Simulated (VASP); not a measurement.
Runs of VASP 6.6.1 on Co. The structure is that of space group P6_3/mmc (No. 194), or close to it. The cells are those of the table. 

```tsv
task	cell	gap on the mesh (eV)	pressure (GPa)	moment (μB)
single point	a = 2.536, b = 2.536, c = 4.118 Å, angles 90.0, 90.0, 120.0°, 2 atoms	none	-19.6	3.30
single point	a = 2.511, b = 2.511, c = 4.077 Å, angles 90.0, 90.0, 120.0°, 2 atoms	none	-15.0	(b)
single point	a = 2.485, b = 2.485, c = 4.036 Å, angles 90.0, 90.0, 120.0°, 2 atoms	none	-9.5	3.20
electric field gradients	a = 2.519, b = 2.519, c = 4.214 Å, angles 90.0, 90.0, 120.0°, 2 atoms	none	(a)	3.34
single point	a = 2.519, b = 2.519, c = 4.214 Å, angles 90.0, 90.0, 120.0°, 2 atoms	none	-20.6	3.34
single point	a = 2.519, b = 2.519, c = 4.132 Å, angles 90.0, 90.0, 120.0°, 2 atoms	none	-18.1	3.29
```

Alike in all rows: level PBEsol; potentials or basis VASP PAW PBE potentials, release 64 (Co); spin collinear, ferromagnetic start; k mesh 19 × 19 × 10; cutoff (eV) 520; smearing fermi-dirac 0.05 eV.

Estimate the missing entries.

(a) -20.5; (b) 3.25.

Caveats: the PAW data sets were made with another functional, which shifts forces and pressure a little; the cell stands under tension (at least some runs); the stress differs along the axes, from -26 to -18 GPa (at least some runs).

A gap of «none» marks levels without a gap at the run's occupations.

Timing: 6 timed runs behind this (inputs of 2 atoms) took 84 s to 4.7 min of wall time each (median 2.9 min), on one MPI rank of AMD EPYC (Zen 3) or Intel Xeon 8481C. Launch command: `mpirun -np 1 vasp_std > vasp.out`. The hosts were shared with other jobs.
